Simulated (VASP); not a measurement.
# TiN (Fm-3m) in VASP: further runs

The runs below take TiN through single point, with PBE.

All numbers are computed with VASP 6.6.1; they aren't measurements. Logs are shortened: lines on timing, memory, paths and dates and some standing lists are left out, and cuts for length are marked.

## Step 1: The cell of the first run

It takes space group Fm-3m (No. 225, cubic). The conventional cell has a = 4.235 Å, b = 4.235 Å, c = 4.235 Å, α = 90.00°, β = 90.00°, γ = 90.00°. Ti (site symmetry m-3m) has 6 N at 2.12 Å within 2.8 Å. Within 2.8 Å of N (site symmetry m-3m) lie 6 Ti at 2.12 Å.

## Step 2: Single point, PBE, collinear spin

Input file INCAR:

```
ALGO     = Normal         # electronic algorithm
EDIFF    = 1E-6           # SCF threshold, eV
ENCUT    = 600            # plane-wave cutoff, eV
GGA      = PE             # functional
GGA_COMPAT= False        
ISIF     = 2              # what is computed and relaxed
ISMEAR   = 1              # smearing method
ISPIN    = 2              # spin polarisation
LASPH    = True           # aspherical terms in the spheres
LCHARG   = True           # write CHGCAR
LELF     = True           # ELF
LMAXMIX  = 4              # l up to which the mixer works
LORBIT   = 11             # projections on sites
LREAL    = False          # projectors in reciprocal space
LVHAR    = True         
LWAVE    = False          # write WAVECAR
MAGMOM   = 1 0            # initial moments
NBANDS   = 20             # bands
NELM     = 200            # most SCF steps
PREC     = Accurate       # precision mode
SIGMA    = 0.05           # smearing width, eV
```

Input file KPOINTS:

```
k-points
0
Gamma
  9 9 9
```

Input file POSCAR:

```
TiN
1.0
    0.0000000000      2.1175000000      2.1175000000
    2.1175000000      0.0000000000      2.1175000000
    2.1175000000      2.1175000000      0.0000000000
Ti N
1 1
Direct
    0.0000000000      0.0000000000      0.0000000000
    0.5000000000      0.5000000000      0.5000000000
```

Potentials or basis: VASP PAW PBE potentials, release 64 (Ti_sv, N).

Command:

```sh
$ cat potpaw_PBE.64/Ti_sv/POTCAR potpaw_PBE.64/N/POTCAR > POTCAR
$ mpirun -np 1 vasp_std > vasp.out
```

OUTCAR:

```text
EDIFF = 1E-6
   ENCUT = 600
   GGA = PE
   ISIF = 2
   ISMEAR = 1
   ISPIN = 2
   LASPH = True
   LORBIT = 11
   LREAL = False
   NELM = 200
   PREC = Accurate

 ion  position               nearest neighbor table
   1  0.000  0.000  0.000-   2 2.12   2 2.12   2 2.12   2 2.12   2 2.12   2 2.12
   2  0.500  0.500  0.500-   1 2.12   1 2.12   1 2.12   1 2.12   1 2.12   1 2.12

  LATTYP: Found a face centered cubic cell.
 ALAT       =     4.2350000000

  Lattice vectors:

 A1 = (   0.0000000000,   2.1175000000,   2.1175000000)
 A2 = (   2.1175000000,   0.0000000000,   2.1175000000)
 A3 = (   2.1175000000,   2.1175000000,   0.0000000000)

Analysis of symmetry for initial positions (statically):
=====================================================================
 Subroutine PRICEL returns:
 Original cell was already a primitive cell.

 Routine SETGRP: Setting up the symmetry group for a
 face centered cubic supercell.

 Subroutine GETGRP returns: Found 48 space group operations
 (whereof 48 operations were pure point group operations)
 out of a pool of 48 trial point group operations.

The static configuration has the point symmetry O_h .

Analysis of symmetry for dynamics (positions and initial velocities):
=====================================================================
 Subroutine PRICEL returns:
 Original cell was already a primitive cell.

 Routine SETGRP: Setting up the symmetry group for a
 face centered cubic supercell.

 Subroutine GETGRP returns: Found 48 space group operations
 (whereof 48 operations were pure point group operations)
 out of a pool of 48 trial point group operations.

The dynamic configuration has the point symmetry O_h .

Analysis of structural, dynamic, and magnetic symmetry:
=====================================================================
 Subroutine PRICEL returns:
 Original cell was already a primitive cell.

 Routine SETGRP: Setting up the symmetry group for a
 face centered cubic supercell.

 Subroutine GETGRP returns: Found 48 space group operations
 (whereof 48 operations were pure point group operations)
 out of a pool of 48 trial point group operations.

The overall configuration has the point symmetry O_h .

 Subroutine INISYM returns: Found 48 space group operations
 (whereof 48 operations are pure point group operations),
 and found     1 'primitive' translations

----------------------------------------------------------------------------------------

                                     Primitive cell

  volume of cell :      18.9889

  direct lattice vectors                    reciprocal lattice vectors
     0.000000000  2.117500000  2.117500000    -0.236127509  0.236127509  0.236127509
     2.117500000  0.000000000  2.117500000     0.236127509 -0.236127509  0.236127509
     2.117500000  2.117500000  0.000000000     0.236127509  0.236127509 -0.236127509

  length of vectors
     2.994597218  2.994597218  2.994597218     0.408984842  0.408984842  0.408984842

  position of ions in fractional coordinates (direct lattice)
     0.000000000  0.000000000  0.000000000
     0.500000000  0.500000000  0.500000000

  ion indices of the primitive-cell ions
   primitive index   ion index
                 1           1
                 2           2

----------------------------------------------------------------------------------------

 KPOINTS: k-points

Automatic generation of k-mesh.
 Grid dimensions read from file:
 generate k-points for:    9    9    9

 Generating k-lattice:

  Cartesian coordinates                     Fractional coordinates (reciprocal lattice)
    -0.026236390  0.026236390  0.026236390     0.111111111  0.000000000  0.000000000
     0.026236390 -0.026236390  0.026236390     0.000000000  0.111111111  0.000000000
     0.026236390  0.026236390 -0.026236390     0.000000000  0.000000000  0.111111111

  Length of vectors
     0.045442760  0.045442760  0.045442760

  Shift w.r.t. Gamma in fractional coordinates (k-lattice)
     0.000000000  0.000000000  0.000000000

 Subroutine IBZKPT returns following result:
 ===========================================

 Found     35 irreducible k-points:

 Following reciprocal coordinates:
            Coordinates               Weight
  0.000000  0.000000  0.000000      1.000000
  0.111111  0.000000  0.000000      8.000000
  0.222222  0.000000  0.000000      8.000000
  0.333333  0.000000  0.000000      8.000000
  0.444444  0.000000  0.000000      8.000000
  0.111111  0.111111  0.000000      6.000000
[... 16 lines left out ...]
 -0.333333  0.333333  0.000000     12.000000
  0.444444  0.444444  0.000000      6.000000
 [... further k-points ...]
   k-points           NKPTS =     35   k-points in BZ     NKDIM =     35   number of bands    NBANDS=     20
   number of dos      NEDOS =    301   number of ions     NIONS =      2
   total plane-waves  NPLWV =  13824
   dimension x,y,z NGX =    24 NGY =   24 NGZ =   24
   dimension x,y,z NGXF=    48 NGYF=   48 NGZF=   48
   ions per type =               1   1
   NGX,Y,Z   is equivalent  to a cutoff of  13.32, 13.32, 13.32 a.u.
   NGXF,Y,Z  is equivalent  to a cutoff of  26.65, 26.65, 26.65 a.u.
 SYSTEM =  unknown system
   PREC   = accura    normal or accurate (medium, high low for compatibility)
   ISTART =      0    job   : 0-new  1-cont  2-samecut
   ICHARG =      2    charge: 1-file 2-atom 10-const
   ISPIN  =      2    spin polarized calculation?
   LNONCOLLINEAR =      F non collinear calculations
   LSORBIT =      F    spin-orbit coupling
   LASPH  =      T    aspherical Exc in radial PAW
   ENCUT  =  600.0 eV  44.10 Ry    6.64 a.u.   5.98  5.98  5.98*2*pi/ulx,y,z
   NELM   =    200;   NELMIN=  2; NELMDL= -5     # of ELM steps
   EDIFF  = 0.1E-05   stopping-criterion for ELM
   LREAL  =      F    real-space projection
   EDIFFG = 0.1E-04   stopping-criterion for IOM
   NSW    =      0    number of steps for IOM
   IBRION =     -1    ionic relax: 0-MD 1-quasi-New 2-CG
   NFREE  =      0    steps in history (QN), initial steepest desc. (CG)
   ISIF   =      2    stress and relaxation
   ISYM   =      2    0-nonsym 1-usesym 2-fastsym
   POTIM  = 0.5000    time-step for ionic-motion
   TEBEG  =    0.0;   TEEND  =   0.0 temperature during run
   PSTRESS=    0.0 pullay stress
   NELECT =      17.0000    total number of electrons
   NUPDOWN=      -1.0000    fix difference up-down
   EMIN   =  10.00;   EMAX   =-10.00  energy-range for DOS
   EFERMI =   0.00;   METHOD = LEGACY
   ISMEAR =     1;   SIGMA  =   0.05  broadening in eV -4-tet -1-fermi 0-gaus
   EFERMI_NEDOS =   21; number of points for ismear=-14 and -15
   IALGO  =     38    algorithm
   IMIX   =      4    mixing-type and parameters
     AMIX     =   0.40;   BMIX     =  1.00
     AMIX_MAG =   1.60;   BMIX_MAG =  1.00
  volume/ion in A,a.u.               =       9.49        64.07
  Fermi-wavevector in a.u.,A,eV,Ry     =   1.577821  2.981649 33.871962  2.489519
  Thomas-Fermi vector in A             =   2.678445
   LORBIT       =     11    0 simple, 1 ext, 2 COOP (PROOUT), +10 PAW based schemes
   GGA     = PE    functional components
   LHFCALC =     F    Hartree Fock is set to
   AEXX    =    0.0000 exact exchange contribution
   IVDW    =     0    specifies the selected vdW correction
   LEPSILON=     F    determine dielectric tensor
   LRPA    =     F    only Hartree local field effects (RPA)
 spin polarized calculation
 Methfessel and Paxton  Order N= 1 SIGMA  =   0.05
  energy-cutoff  :      600.00
  volume of cell :       18.99
 maximum number of plane-waves:       644
   NGX = 11   NGY = 11   NGZ = 11

 number of electron      17.0000001 magnetization      -0.0014924

 number of electron      17.0000001 magnetization       0.0000632

 Free energy of the ion-electron system (eV)
  ---------------------------------------------------
  ext. energy  EPLUGINS =         0.00000000
  ---------------------------------------------------
  free energy    TOTEN  =       -19.64208888 eV

  energy without entropy =      -19.64223684  energy(sigma->0) =      -19.64213820

 E-fermi :  11.4831     XC(G=0): -13.0468

 val. band max:       11.4074040878   @ k =   0.1111   0.0000   0.0000
 cond. band min:      11.5203839169   @ k =   0.4444   0.2222   0.1111
 fundamental gap:      0.1129798292
 Fermi energy:        11.4830767891

 spin component 1

 k-point     1 :       0.0000    0.0000    0.0000
  band No.  band energies     occupation
      1     -46.3586      1.00000
      2     -22.3347      1.00000
      3     -22.3347      1.00000
      4     -22.3347      1.00000
      5      -5.6166      1.00000
      6       9.4657      1.00000
[... 12 lines left out ...]
     19      38.6058      0.00000
     20      38.6058      0.00000
[... 507 lines left out ...]
 k-point    24 :       0.4444    0.4444    0.0000
  band No.  band energies     occupation
      1     -46.2322      1.00000
      2     -22.8631      1.00000
      3     -22.5366      1.00000
      4     -22.5366      1.00000
      5      -4.1927      1.00000
      6       5.5510      1.00000
[... 12 lines left out ...]
     19      37.7167      0.00000
     20      40.4628      0.00000

 [... further k-points ...]

 spin component 2

 k-point     1 :       0.0000    0.0000    0.0000
  band No.  band energies     occupation
      1     -46.3586      1.00000
      2     -22.3347      1.00000
      3     -22.3347      1.00000
      4     -22.3347      1.00000
      5      -5.6166      1.00000
      6       9.4656      1.00000
[... 12 lines left out ...]
     19      38.6059      0.00000
     20      38.6059      0.00000
[... 507 lines left out ...]
 k-point    24 :       0.4444    0.4444    0.0000
  band No.  band energies     occupation
      1     -46.2322      1.00000
      2     -22.8630      1.00000
      3     -22.5365      1.00000
      4     -22.5365      1.00000
      5      -4.1927      1.00000
      6       5.5510      1.00000
[... 12 lines left out ...]
     19      37.7168      0.00000
     20      40.4628      0.00000

 [... further k-points ...]

------------------------ aborting loop because EDIFF is reached ----------------------------------------

  FORCE on cell =-STRESS in cart. coord.  units (eV):
  Direction    XX          YY          ZZ          XY          YZ          ZX
  --------------------------------------------------------------------------------------
  -------------------------------------------------------------------------------------
  Total        0.3000590      0.3000590      0.3000590      0.0000000     -0.0000000     -0.0000000
  in kB       25.3172796     25.3172796     25.3172796      0.0000000     -0.0000000     -0.0000000
  external PRESSURE =      25.3172796 kB  Pullay stress =       0.0000000 kB

 VOLUME and BASIS-vectors are now :
 -----------------------------------------------------------------------------
  energy-cutoff  :      600.00
  volume of cell :       18.99
      direct lattice vectors                 reciprocal lattice vectors
     0.000000000  2.117500000  2.117500000    -0.236127509  0.236127509  0.236127509
     2.117500000  0.000000000  2.117500000     0.236127509 -0.236127509  0.236127509
     2.117500000  2.117500000  0.000000000     0.236127509  0.236127509 -0.236127509

 POSITION                                       TOTAL-FORCE (eV/Angst)
 -----------------------------------------------------------------------------------
      0.00000      0.00000      0.00000        -0.000000     -0.000000     -0.000000
      2.11750      2.11750      2.11750         0.000000      0.000000      0.000000
 -----------------------------------------------------------------------------------
    total drift:                                0.000000     -0.000000     -0.000000

  FREE ENERGIE OF THE ION-ELECTRON SYSTEM (eV)
  ---------------------------------------------------
  free  energy   TOTEN  =       -19.6420888824 eV

  energy  without entropy=      -19.6422368358  energy(sigma->0) =      -19.64213820

 total charge

# of ion       s       p       d       tot
------------------------------------------
    1        2.184   6.231   1.975  10.390
    2        1.244   2.503   0.000   3.747
--------------------------------------------------
tot          3.429   8.734   1.975  14.137

 magnetization (x)

# of ion       s       p       d       tot
------------------------------------------
    1        0.000   0.000   0.000   0.000
    2       -0.000  -0.000   0.000  -0.000
--------------------------------------------------
tot         -0.000  -0.000   0.000   0.000
```

It took 21 s on 1 thread of Intel Xeon (Emerald Rapids), shared host; peak memory 0.16 GiB.

Results:

* Free energy: -19.6421 eV
* Pressure: 2.5 GPa
* Net moment: 0.00 μB per cell
* Valence electrons inside the program's atomic spheres: Ti 10.39; N 3.75

Levels at points of the mesh, in eV from the Fermi level:
Spin up:
```tsv
k point	band 5	band 6	band 7	band 8	band 9	band 10	band 11	band 12	band 13	band 14
(0.00, 0.00, 0.00)	-17.10	-2.02	-2.02	-2.02	-0.59	-0.59	-0.59	0.61	0.61	5.49
```
Spin down:
```csv
k point,band 7,band 8,band 9,band 10,band 11,band 12
"(0.00, 0.00, 0.00)",-2.02,-2.02,-0.59,-0.59,-0.59,0.61
```

## Step 3: Single point, PBE, collinear spin

Input file INCAR:

```
ALGO = Normal
EDIFF = 1E-6
ENCUT = 600
GGA = PE
GGA_COMPAT = F
ISIF = 2
ISMEAR = -1
ISPIN = 2
LASPH = T
LCHARG = F
LMAXMIX = 4
LORBIT = 11
LREAL = F
LWAVE = F
MAGMOM = 1 0
NBANDS = 20
NELM = 200
PREC = Accurate
SIGMA = 5E-4
```

KPOINTS is that of step 2.

POSCAR is that of step 2.

Potentials or basis: VASP PAW PBE potentials, release 64 (Ti_sv, N).

Command:

```sh
$ cat potpaw_PBE.64/Ti_sv/POTCAR potpaw_PBE.64/N/POTCAR > POTCAR
$ mpirun -np 1 vasp_std > vasp.out
```

Wall time 42 s (1 thread of Intel Xeon (Emerald Rapids), shared host); peak memory 0.16 GiB.

Results (log left out):

| Property | Result |
| --- | --- |
| Free energy | -19.6421 eV |
| Pressure | 2.5 GPa |
| Net moment | 0.00 μB per cell |
| Valence electrons inside the program's atomic spheres | Ti 10.39; N 3.75 |

Levels at points of the mesh, in eV from the Fermi level:
Spin up:
| k point | band 5 | band 6 | band 7 | band 8 | band 9 | band 10 | band 11 | band 12 | band 13 | band 14 |
| --- | --- | --- | --- | --- | --- | --- | --- | --- | --- | --- |
| (0.00, 0.00, 0.00) | -17.13 | -2.05 | -2.05 | -2.05 | -0.63 | -0.63 | -0.63 | 0.57 | 0.57 | 5.46 |
Spin down:
| k point | band 7 | band 8 | band 9 | band 10 | band 11 | band 12 |
| --- | --- | --- | --- | --- | --- | --- |
| (0.00, 0.00, 0.00) | -2.05 | -2.05 | -0.63 | -0.63 | -0.63 | 0.57 |
